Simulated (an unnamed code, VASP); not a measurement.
# CdS: VASP beside the unnamed code

```
Cd S
1.0
     4.07443    0.00000    0.00000
    -2.03722    3.52856    0.00000
     0.00000    0.00000    6.63736
Cd S
2 2
Direct
  0.33333 0.66667 0.00044
  0.66667 0.33333 0.50044
  0.33333 0.66667 0.37656
  0.66667 0.33333 0.87656
```

Alike in both runs: task single point; functional LDA; k mesh 6 × 6 × 4; no spin polarisation.

```csv
,VASP,unnamed code
version,VASP 6.6.1,unnamed code
potentials or method,"VASP PAW LDA potentials, release 64 (Cd, S), cutoff 500 eV","scalar-relativistic, plane waves, PAW"
occupations,"gaussian, width 0.01 eV",fixed
valence electrons in the cell,36,52
```

The unnamed code gave:

- gap on the k mesh at the Fermi level (eV): 1.03
- least direct gap on the mesh (eV): 1.03

Task: Estimate VASP's values.

Result: gap on the k mesh at the Fermi level (eV): 1.05; least direct gap on the mesh (eV): 1.05.

LDA's correlation is that of Perdew and Zunger in VASP and of Perdew and Wang (1992) in the unnamed code. VASP's potentials hold 36 valence electrons a cell and the unnamed code's 52, so a difference there can come from the potentials and not from the codes.

Cost of the runs:

|  | VASP | unnamed code |
| --- | --- | --- |
| wall time | not given | 1.7 s |
| run on | 1 core | 4 threads |
| processor | Intel Xeon 6975P-C (Granite Rapids) | Intel Xeon 6975P-C (Granite Rapids) |
| launch command | `mpirun -np 1 vasp_std > vasp.out` | `dft run input.yaml --threads 4 --pin off --max-ram 10240MiB --backend cpu --events-out ev --progress --plain --runs-dir out` |

Each time is that of a single run on a shared host, so it is rough. A run may also have computed things that aren't shown. The unnamed code was a development build. These times show the scale of the cost.
